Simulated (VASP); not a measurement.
# Y (P6_3/mmc) in VASP: single point with r2SCAN

Aim: the single point of Y with r2SCAN.

Everything below comes from runs of VASP 6.6.1. Logs are shortened: lines on timing, memory, paths and dates and some standing lists are left out, and cuts for length are marked.

### 1 The cell of the first run

Symmetry: P6_3/mmc, No. 194, hexagonal system. The conventional cell has a = 3.595 Å, b = 3.595 Å, c = 5.605 Å, α = 90.00°, β = 90.00°, γ = 120.00°. Within 4.6 Å of Y (site symmetry -6m2) lie 12 Y at 3.49 to 3.60 Å.

### 2 Single point, r2SCAN

File POSCAR:

```
Y
1.0
    3.5954130000      0.0000000000      0.0000000000
   -1.7977060000      3.1137190000      0.0000000000
    0.0000000000      0.0000000000      5.6054180000
Y
2
Direct
    0.3333330000      0.6666670000      0.2500000000
    0.6666670000      0.3333330000      0.7500000000
```

File INCAR.step1:

```
SYSTEM = Y
PREC     = Accurate       ! precision mode
ENCUT    = 550            ! plane-wave cutoff, eV
ISMEAR   = -1             ! smearing method
SIGMA    = 0.05           ! smearing width, eV
LREAL    = .False.        ! projectors in reciprocal space
LASPH    = .True.         ! aspherical terms in the spheres
NELM     = 120            ! most SCF steps
NBANDS   = 18             ! bands
GGA      = PE             ! functional
ALGO     = Normal         ! electronic algorithm
EDIFF    = 1E-5           ! SCF threshold, eV
LWAVE    = .True.         ! write WAVECAR
LCHARG   = .False.        ! write CHGCAR
GGA_COMPAT= .False.
```

File INCAR.step2:

```
SYSTEM = Y
PREC     = Accurate       ! precision mode
ENCUT    = 550            ! plane-wave cutoff, eV
EDIFF    = 1E-6           ! SCF threshold, eV
ISMEAR   = -1             ! smearing method
SIGMA    = 0.05           ! smearing width, eV
LREAL    = .False.        ! projectors in reciprocal space
LASPH    = .True.         ! aspherical terms in the spheres
NELM     = 120            ! most SCF steps
ALGO     = Normal         ! electronic algorithm
ISIF     = 2              ! what is computed and relaxed
LWAVE    = .False.        ! write WAVECAR
LCHARG   = .False.        ! write CHGCAR
METAGGA  = R2SCAN         ! meta-GGA
LMIXTAU  = .True.       
NBANDS   = 18             ! bands
ISTART   = 1            
GGA_COMPAT= .False.
```

File KPOINTS:

```
Automatic mesh
0
Gamma
  8 8 5
  0 0 0
```

Potentials or basis: VASP PAW PBE potentials, release 64 (Y_sv).

The run is started by

```console
> cat potpaw_PBE.64/Y_sv/POTCAR > POTCAR
> cp INCAR.step1 INCAR
> mpirun -np 1 vasp_std > vasp.out
> cp INCAR.step2 INCAR
> mpirun -np 1 vasp_std > vasp.out
```

OUTCAR:

```text
SYSTEM = Y
   PREC = Accurate
   ENCUT = 550
   EDIFF = 1E-6
   ISMEAR = -1
   LREAL = .False.
   LASPH = .True.
   NELM = 120
   ISIF = 2
   METAGGA = R2SCAN
   ISTART = 1

 ion  position               nearest neighbor table
   1  0.333  0.667  0.250-   2 3.49   2 3.49   2 3.49   2 3.49   2 3.49   2 3.49
   2  0.667  0.333  0.750-   1 3.49   1 3.49   1 3.49   1 3.49   1 3.49   1 3.49

  LATTYP: Found a hexagonal cell.
 ALAT       =     3.5954130000
 C/A-ratio  =     1.5590470413

  Lattice vectors:

 A1 = (   3.5954130000,   0.0000000000,   0.0000000000)
 A2 = (  -1.7977060000,   3.1137190000,   0.0000000000)
 A3 = (   0.0000000000,   0.0000000000,   5.6054180000)

Analysis of symmetry for initial positions (statically):
=====================================================================
 Subroutine PRICEL returns:
 Original cell was already a primitive cell.

 Routine SETGRP: Setting up the symmetry group for a
 hexagonal supercell.

 Subroutine GETGRP returns: Found 24 space group operations
 (whereof 12 operations were pure point group operations)
 out of a pool of 24 trial point group operations.

The static configuration has the point symmetry D_3d.
 The point group associated with its full space group is D_6h.

Analysis of symmetry for dynamics (positions and initial velocities):
=====================================================================
 Subroutine PRICEL returns:
 Original cell was already a primitive cell.

 Routine SETGRP: Setting up the symmetry group for a
 hexagonal supercell.

 Subroutine GETGRP returns: Found 24 space group operations
 (whereof 12 operations were pure point group operations)
 out of a pool of 24 trial point group operations.

The dynamic configuration has the point symmetry D_3d.
 The point group associated with its full space group is D_6h.

 Subroutine INISYM returns: Found 24 space group operations
 (whereof 12 operations are pure point group operations),
 and found     1 'primitive' translations

----------------------------------------------------------------------------------------

                                     Primitive cell

  volume of cell :      62.7532

  direct lattice vectors                    reciprocal lattice vectors
     3.595413000  0.000000000  0.000000000     0.278132165  0.160579635  0.000000000
    -1.797706000  3.113719000  0.000000000     0.000000000  0.321159360  0.000000000
     0.000000000  0.000000000  5.605418000     0.000000000  0.000000000  0.178398828

  length of vectors
     3.595413000  3.595412754  5.605418000     0.321159338  0.321159360  0.178398828

  position of ions in fractional coordinates (direct lattice)
     0.333333000  0.666667000  0.250000000
     0.666667000  0.333333000  0.750000000

  ion indices of the primitive-cell ions
   primitive index   ion index
                 1           1
                 2           2

----------------------------------------------------------------------------------------

 KPOINTS: Automatic mesh

Automatic generation of k-mesh.
 Grid dimensions read from file:
 generate k-points for:    8    8    5

 Generating k-lattice:

  Cartesian coordinates                     Fractional coordinates (reciprocal lattice)
     0.034766521  0.020072454  0.000000000     0.125000000  0.000000000  0.000000000
     0.000000000  0.040144920  0.000000000     0.000000000  0.125000000  0.000000000
     0.000000000  0.000000000  0.035679766     0.000000000  0.000000000  0.200000000

  Length of vectors
     0.040144917  0.040144920  0.035679766

  Shift w.r.t. Gamma in fractional coordinates (k-lattice)
     0.000000000  0.000000000  0.000000000

 Subroutine IBZKPT returns following result:
 ===========================================

 Found     30 irreducible k-points:

 Following reciprocal coordinates:
            Coordinates               Weight
  0.000000  0.000000  0.000000      1.000000
  0.125000  0.000000  0.000000      6.000000
  0.250000  0.000000  0.000000      6.000000
  0.375000  0.000000  0.000000      6.000000
  0.500000  0.000000  0.000000      3.000000
  0.125000  0.125000  0.000000      6.000000
[... 16 lines left out ...]
  0.250000  0.000000  0.400000     12.000000
  0.375000  0.000000  0.400000     12.000000
 [... further k-points ...]
   k-points           NKPTS =     30   k-points in BZ     NKDIM =     30   number of bands    NBANDS=     18
   number of dos      NEDOS =    301   number of ions     NIONS =      2
   total plane-waves  NPLWV =  37632
   dimension x,y,z NGX =    28 NGY =   28 NGZ =   48
   dimension x,y,z NGXF=    56 NGYF=   56 NGZF=   96
   ions per type =               2
   NGX,Y,Z   is equivalent  to a cutoff of  12.95, 12.95, 14.24 a.u.
   NGXF,Y,Z  is equivalent  to a cutoff of  25.89, 25.89, 28.47 a.u.
 SYSTEM =  Y
   PREC   = accura    normal or accurate (medium, high low for compatibility)
   ISTART =      1    job   : 0-new  1-cont  2-samecut
   ICHARG =      0    charge: 1-file 2-atom 10-const
   ISPIN  =      1    spin polarized calculation?
   LNONCOLLINEAR =      F non collinear calculations
   LSORBIT =      F    spin-orbit coupling
   LASPH  =      T    aspherical Exc in radial PAW
   ENCUT  =  550.0 eV  40.42 Ry    6.36 a.u.   6.88  6.88 10.72*2*pi/ulx,y,z
   NELM   =    120;   NELMIN=  2; NELMDL=  0     # of ELM steps
   EDIFF  = 0.1E-05   stopping-criterion for ELM
   LREAL  =      F    real-space projection
   EDIFFG = 0.1E-04   stopping-criterion for IOM
   NSW    =      0    number of steps for IOM
   IBRION =     -1    ionic relax: 0-MD 1-quasi-New 2-CG
   NFREE  =      0    steps in history (QN), initial steepest desc. (CG)
   ISIF   =      2    stress and relaxation
   ISYM   =      2    0-nonsym 1-usesym 2-fastsym
   POTIM  = 0.5000    time-step for ionic-motion
   TEBEG  =    0.0;   TEEND  =   0.0 temperature during run
   PSTRESS=    0.0 pullay stress
   NELECT =      22.0000    total number of electrons
   NUPDOWN=      -1.0000    fix difference up-down
   EMIN   =  10.00;   EMAX   =-10.00  energy-range for DOS
   EFERMI =   0.00;   METHOD = LEGACY
   ISMEAR =    -1;   SIGMA  =   0.05  broadening in eV -4-tet -1-fermi 0-gaus
   EFERMI_NEDOS =   21; number of points for ismear=-14 and -15
   IALGO  =     38    algorithm
   IMIX   =      4    mixing-type and parameters
     AMIX     =   0.40;   BMIX     =  1.00
     AMIX_MAG =   1.60;   BMIX_MAG =  1.00
  volume/ion in A,a.u.               =      31.38       211.74
  Fermi-wavevector in a.u.,A,eV,Ry     =   1.154349  2.181403 18.130045  1.332521
  Thomas-Fermi vector in A             =   2.290986
   LORBIT       =      0    0 simple, 1 ext, 2 COOP (PROOUT), +10 PAW based schemes
   METAGGA = R2SCAN    functional components
   LHFCALC =     F    Hartree Fock is set to
   AEXX    =    0.0000 exact exchange contribution
   IVDW    =     0    specifies the selected vdW correction
   LEPSILON=     F    determine dielectric tensor
   LRPA    =     F    only Hartree local field effects (RPA)
 non-spin polarized calculation
  energy-cutoff  :      550.00
  volume of cell :       62.75
 maximum number of plane-waves:      1852
 NGX is ok and might be reduce to    28

 number of electron      22.0000000 magnetization

 Free energy of the ion-electron system (eV)
  ---------------------------------------------------
  ext. energy  EPLUGINS =         0.00000000
  ---------------------------------------------------
  free energy    TOTEN  =       -40.50820987 eV

  energy without entropy =      -40.47031074  energy(sigma->0) =      -40.48926030

 E-fermi :   3.2535     XC(G=0): -10.2621

 val. band max:        3.2505148450   @ k =   0.3750   0.2500   0.4000
 cond. band min:       3.2544451520   @ k =   0.2500   0.1250   0.4000
 fundamental gap:      0.0039303071
 Fermi energy:         3.2534624695

 k-point     1 :       0.0000    0.0000    0.0000
  band No.  band energies     occupation
      1     -40.7968      2.00000
      2     -40.6975      2.00000
      3     -20.5095      2.00000
      4     -19.9163      2.00000
      5     -19.9163      2.00000
      6     -19.8085      2.00000
[... 10 lines left out ...]
     17       6.4679      0.00000
     18       6.4679      0.00000

 k-point     2 :       0.1250    0.0000    0.0000
  band No.  band energies     occupation
      1     -40.7868      2.00000
      2     -40.6942      2.00000
      3     -20.4758      2.00000
      4     -19.9826      2.00000
      5     -19.9388      2.00000
      6     -19.8776      2.00000
[... 10 lines left out ...]
     17       6.1885      0.00000
     18       6.3163      0.00000

 k-point     3 :       0.2500    0.0000    0.0000
  band No.  band energies     occupation
      1     -40.7614      2.00000
      2     -40.6875      2.00000
      3     -20.3850      2.00000
      4     -20.1442      2.00000
      5     -20.0356      2.00000
      6     -19.9899      2.00000
[... 10 lines left out ...]
     17       6.9553      0.00000
     18       7.1940      0.00000

 k-point     4 :       0.3750    0.0000    0.0000
  band No.  band energies     occupation
      1     -40.7325      2.00000
      2     -40.6841      2.00000
      3     -20.3063      2.00000
      4     -20.2685      2.00000
      5     -20.1833      2.00000
      6     -20.0380      2.00000
[... 10 lines left out ...]
     17       8.1010      0.00000
     18       8.3783      0.00000

 k-point     5 :       0.5000    0.0000    0.0000
  band No.  band energies     occupation
      1     -40.7178      2.00000
      2     -40.6854      2.00000
      3     -20.3732      2.00000
      4     -20.2421      2.00000
      5     -20.1995      2.00000
      6     -20.0573      2.00000
[... 10 lines left out ...]
     17       9.2932      0.00000
     18       9.4636      0.00000

 k-point     6 :       0.1250    0.1250    0.0000
  band No.  band energies     occupation
      1     -40.7691      2.00000
      2     -40.6892      2.00000
      3     -20.4133      2.00000
      4     -20.0732      2.00000
      5     -20.0381      2.00000
      6     -19.9370      2.00000
[... 307 lines left out ...]
 k-point    21 :       0.0000    0.0000    0.4000
  band No.  band energies     occupation
      1     -40.7627      2.00000
      2     -40.7321      2.00000
      3     -20.2669      2.00000
      4     -20.0405      2.00000
      5     -19.8792      2.00000
      6     -19.8792      2.00000
[... 10 lines left out ...]
     17       7.7788      0.00000
     18       7.7788      0.00000

 k-point    22 :       0.1250    0.0000    0.4000
  band No.  band energies     occupation
      1     -40.7550      2.00000
      2     -40.7264      2.00000
      3     -20.2691      2.00000
      4     -20.0795      2.00000
      5     -19.9248      2.00000
      6     -19.8968      2.00000
[... 10 lines left out ...]
     17       7.6660      0.00000
     18       7.7415      0.00000

 k-point    23 :       0.2500    0.0000    0.4000
  band No.  band energies     occupation
      1     -40.7360      2.00000
      2     -40.7131      2.00000
      3     -20.3071      2.00000
      4     -20.2051      2.00000
      5     -19.9956      2.00000
      6     -19.9381      2.00000
[... 10 lines left out ...]
     17       7.7257      0.00000
     18       7.8426      0.00000

 k-point    24 :       0.3750    0.0000    0.4000
  band No.  band energies     occupation
      1     -40.7158      2.00000
      2     -40.7008      2.00000
      3     -20.3989      2.00000
      4     -20.3438      2.00000
      5     -20.0047      2.00000
      6     -19.9782      2.00000
[... 10 lines left out ...]
     17       8.3210      0.00000
     18       8.4621      0.00000

 [... further k-points ...]

------------------------ aborting loop because EDIFF is reached ----------------------------------------

  FORCE on cell =-STRESS in cart. coord.  units (eV):
  Direction    XX          YY          ZZ          XY          YZ          ZX
  --------------------------------------------------------------------------------------
  -------------------------------------------------------------------------------------
  Total        1.2437953      1.2437953      1.1009576      0.0000002      0.0000000      0.0000000
  in kB       31.7558160     31.7558161     28.1089724      0.0000051      0.0000000      0.0000000
  external PRESSURE =      30.5402015 kB  Pullay stress =       0.0000000 kB

 VOLUME and BASIS-vectors are now :
 -----------------------------------------------------------------------------
  energy-cutoff  :      550.00
  volume of cell :       62.75
      direct lattice vectors                 reciprocal lattice vectors
     3.595413000  0.000000000  0.000000000     0.278132165  0.160579635  0.000000000
    -1.797706000  3.113719000  0.000000000     0.000000000  0.321159360  0.000000000
     0.000000000  0.000000000  5.605418000     0.000000000  0.000000000  0.178398828

 POSITION                                       TOTAL-FORCE (eV/Angst)
 -----------------------------------------------------------------------------------
     -0.00000      2.07581      1.40135        -0.000000      0.000000      0.000000
      1.79771      1.03791      4.20406         0.000000     -0.000000      0.000000
 -----------------------------------------------------------------------------------
    total drift:                               -0.000407      0.000306     -0.000008

  FREE ENERGIE OF THE ION-ELECTRON SYSTEM (eV)
  ---------------------------------------------------
  free  energy   TOTEN  =       -40.5082098742 eV

  energy  without entropy=      -40.4703107352  energy(sigma->0) =      -40.48926030
```

Wall time 4.6 min (1 thread of Intel Xeon 8481C, shared host); peak memory 0.22 GiB.

Results:

```yaml
Free_energy: -40.5082 eV
Pressure: 3.1 GPa
Band_gap_on_the_k_mesh: zero (bands 11 and 12 overlap by 1.45 eV)
```

Stress tensor (GPa, compression positive):
```
3.18 0.00 0.00
0.00 3.18 0.00
0.00 0.00 2.81
```

Levels at points of the mesh, in eV from the Fermi level:
```csv
k point,band 7,band 8,band 9,band 10,band 11,band 12,band 13,band 14,band 15,band 16
"(0.00, 0.00, 0.00)",-23.06,-23.03,-4.97,-1.94,0.96,2.03,2.03,2.45,2.75,2.75
"(0.50, 0.00, 0.00)",-23.22,-23.13,-1.72,-1.29,-0.89,-0.15,1.64,1.72,2.40,5.65
```

Caveat: the cell stands under pressure; the PAW data sets were made with another functional, which shifts forces and pressure a little.
